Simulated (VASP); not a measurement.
## Mg32O32F (a cell with a defect): single point with PBEsol

Mg32O32F (a cell with a defect):

```xyz
65
Lattice="8.4288 0.0000 0.0000 0.0000 8.4288 0.0000 0.0000 0.0000 8.4288" Properties=species:S:1:pos:R:3 pbc="T T T"
O     2.1014    8.3909    8.3929
O     2.0953    0.0453    4.2123
O     2.0965    4.2097    0.0479
O     2.1013    4.2737    4.2748
O     6.3289    0.0155    0.0172
O     6.3094    0.0244    4.2262
O     6.3101    4.2243    0.0260
O     6.2964    4.2338    4.2358
O     0.0085    2.1248    0.0458
O     8.3701    2.1278    4.2802
O     8.4235    6.3385    0.0249
O     8.4177    6.3541    4.2342
O     4.2602    2.1105    8.3976
O     4.1828    2.1276    4.2180
O     4.2064    6.3226    0.0176
O     4.1994    6.3433    4.2268
O     0.0070    0.0429    2.1268
O     8.4231    0.0230    6.3407
O     8.3697    4.2796    2.1306
O     8.4179    4.2321    6.3562
O     4.2590    8.3967    2.1114
O     4.2063    0.0160    6.3243
O     4.1832    4.2170    2.1286
O     4.1997    4.2252    6.3449
O     2.5927    1.6642    1.6736
O     2.0966    2.1254    6.3444
O     2.0966    6.3428    2.1268
O     2.0967    6.3381    6.3401
O     6.3080    2.1266    2.1280
O     6.3102    2.1248    6.3441
O     6.3096    6.3426    2.1265
O     6.3117    6.3388    6.3406
Mg    8.4282    0.0057    0.0070
Mg    8.4089    0.0254    4.2454
Mg    8.4099    4.2426    0.0271
Mg    8.4079    4.2447    4.2467
Mg    4.2142    0.0038    0.0055
Mg    4.2109    0.0099    4.2258
Mg    4.2113    4.2245    0.0107
Mg    4.1964    4.2468    4.2488
Mg    2.0884    2.1260    8.2933
Mg    2.1063    2.1213    4.4000
Mg    2.1021    6.3288    8.4137
Mg    2.0937    6.3451    4.2671
Mg    6.3235    2.1176    8.4159
Mg    6.3040    2.1302    4.2704
Mg    6.3129    6.3373    0.0077
Mg    6.3084    6.3432    4.2449
Mg    2.0843    8.2886    2.1302
Mg    2.1019    8.4129    6.3302
Mg    2.1079    4.4013    2.1231
Mg    2.0939    4.2646    6.3457
Mg    6.3234    8.4149    2.1197
Mg    6.3127    0.0060    6.3389
Mg    6.3045    4.2685    2.1319
Mg    6.3089    4.2432    6.3449
Mg    8.2331    2.1097    2.1128
Mg    8.3896    2.1289    6.3496
Mg    8.3892    6.3485    2.1306
Mg    8.4106    6.3411    6.3432
Mg    4.3782    2.1487    2.1485
Mg    4.2322    2.1188    6.3291
Mg    4.2318    6.3274    2.1206
Mg    4.2125    6.3377    6.3391
F     1.5843    2.5993    2.5935
```

| Item | Value |
| --- | --- |
| Program | VASP 6.6.1 |
| Task | single point |
| Functional | PBEsol |
| Potentials or basis | VASP PAW PBE potentials, release 64 (O, Mg, F) |
| Cutoff | 520 eV |
| k mesh | 2 × 2 × 2, shifted |
| Occupations | fermi-dirac, width 0.05 eV |
| Spin | no spin polarisation |

| Quantity | Value |
| --- | --- |
| Largest force | 0.134 eV/Å |

Forces in eV/Å, atoms in the order of the input:
```
O    0.033 -0.002 -0.003
O    0.010 -0.012  0.005
O    0.007  0.008 -0.015
O   -0.014 -0.004  0.000
O   -0.001 -0.006 -0.002
O   -0.011 -0.003  0.005
O   -0.010  0.011 -0.003
O   -0.013  0.011  0.008
O    0.014 -0.008 -0.005
O    0.035 -0.025 -0.007
O    0.013  0.012 -0.011
O    0.015  0.001  0.020
O   -0.048  0.013  0.005
O   -0.017  0.008 -0.001
O   -0.018  0.006 -0.009
O   -0.021  0.000  0.012
O    0.016 -0.003 -0.003
O    0.015 -0.012  0.006
O    0.033 -0.006 -0.026
O    0.016  0.019 -0.006
O   -0.046  0.004  0.013
O   -0.020 -0.010  0.003
O   -0.018 -0.002  0.018
O   -0.021  0.017 -0.006
O   -0.084  0.003 -0.010
O    0.006 -0.001  0.000
O    0.005  0.005  0.006
O    0.008  0.002 -0.003
O   -0.012 -0.004  0.002
O   -0.008  0.000  0.000
O   -0.011  0.007  0.003
O   -0.007  0.001 -0.001
Mg  -0.022  0.005  0.007
Mg  -0.012  0.017 -0.005
Mg  -0.011 -0.005  0.021
Mg  -0.023 -0.015 -0.018
Mg   0.020  0.011  0.007
Mg   0.011  0.007 -0.011
Mg   0.014 -0.018  0.006
Mg   0.029 -0.009 -0.011
Mg   0.002  0.021 -0.010
Mg  -0.027 -0.014 -0.007
Mg  -0.005 -0.025  0.034
Mg  -0.010  0.017 -0.030
Mg  -0.005  0.006 -0.013
Mg   0.027 -0.002  0.018
Mg   0.009 -0.008  0.023
Mg   0.009  0.000 -0.026
Mg   0.004 -0.014  0.016
Mg  -0.005  0.033 -0.019
Mg  -0.029 -0.003 -0.023
Mg  -0.008 -0.035  0.033
Mg  -0.004 -0.015 -0.002
Mg   0.008  0.024 -0.003
Mg   0.023  0.017 -0.005
Mg   0.007 -0.028  0.003
Mg  -0.001  0.024  0.015
Mg  -0.025 -0.001 -0.013
Mg  -0.031 -0.024 -0.002
Mg  -0.022 -0.001 -0.001
Mg   0.021 -0.004 -0.006
Mg   0.024 -0.002  0.007
Mg   0.029  0.004 -0.009
Mg   0.025  0.000  0.004
F    0.130  0.010  0.028
```

Levels at points of the mesh, in eV from the Fermi level:
```csv
k point,band 129,band 130,band 131,band 132,band 133,band 134
"(0.25, 0.25, 0.25)",-0.66,-0.43,-0.42,0.43,5.31,6.83
```

Run time: 3.5 min on 4 MPI ranks on Intel(R) Xeon(R) Platinum 8259CL CPU @ 2.50GHz (Skylake/Cascade Lake), with other jobs on the host, peak memory 0.44 GiB a rank.

Caveat: the cell carries a net charge on a neutralising background, which shifts energy and pressure; the cell is charged against a uniform background, so pressure and absolute levels hang on convention; the PAW data sets were made with another functional, which shifts forces and pressure a little.
